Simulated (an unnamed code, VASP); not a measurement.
Two plane-wave programs on Si2Mo

```
Si Mo
1.0
    -1.59512    1.59512    3.91091
     1.59512   -1.59512    3.91091
     1.59512    1.59512   -3.91091
Si Mo
2 1
Cartesian
  -0.2110 0.0000 2.6208
  -0.0970 0.0000 5.2011
  0.0902 0.0000 0.0000
```

Change from the starting cell: mode 4 frozen in at -0.154 Å and mode 7 at -0.057 Å (largest displacements).

Alike in both runs: task single point; functional PBEsol; k mesh 18 × 18 × 18; occupations gaussian, width 0.15 eV; no spin polarisation.

|  | VASP | unnamed code |
| --- | --- | --- |
| version | VASP 6.6.1 | unnamed code |
| potentials or method | VASP PAW PBE potentials, release 64 (Si, Mo_sv) | scalar-relativistic, plane waves, PAW |
| plane-wave cutoff (eV) | 520 | 420 |
| valence electrons in the cell | 22 | 22 |

|  | VASP | unnamed code | unnamed code less VASP |
| --- | --- | --- | --- |
| gap on the k mesh at the Fermi level (eV) | none | none | - |
| pressure (GPa) | 5.1 | 4.7 | -0.37 |
| traceless stress, the component that is largest in VASP (GPa) | 2.61 | 2.58 | -0.027 |
| rms of the force components (eV/Å) | 1.089 | 1.079 | -0.0092 |

VASP's potentials were made for PBE, not for PBEsol, and the unnamed code warns of the same on its side. Atom by atom the forces differ by 0.010 eV/Å (rms over components). A gap of «none» marks a metal or a gap that the smearing closes. The functional is the same, so the differences come from potentials, cutoffs and numerics.

How long it took:

|  | VASP | unnamed code |
| --- | --- | --- |
| wall time | not given | 46 s |
| run on | 1 core | 2 threads |
| processor | Intel Xeon 6975P-C (Granite Rapids) | Arm Neoverse V1 |
| launch command | `mpirun -np 1 vasp_std > vasp.out` | `dft run input.yaml --threads 2 --pin off --max-ram 4096MiB --backend cpu --events-out ev --progress --plain --runs-dir out` |

Each time is that of a single run on a shared host, so it is rough. A run may also have computed things that aren't shown. The unnamed code was a development build.
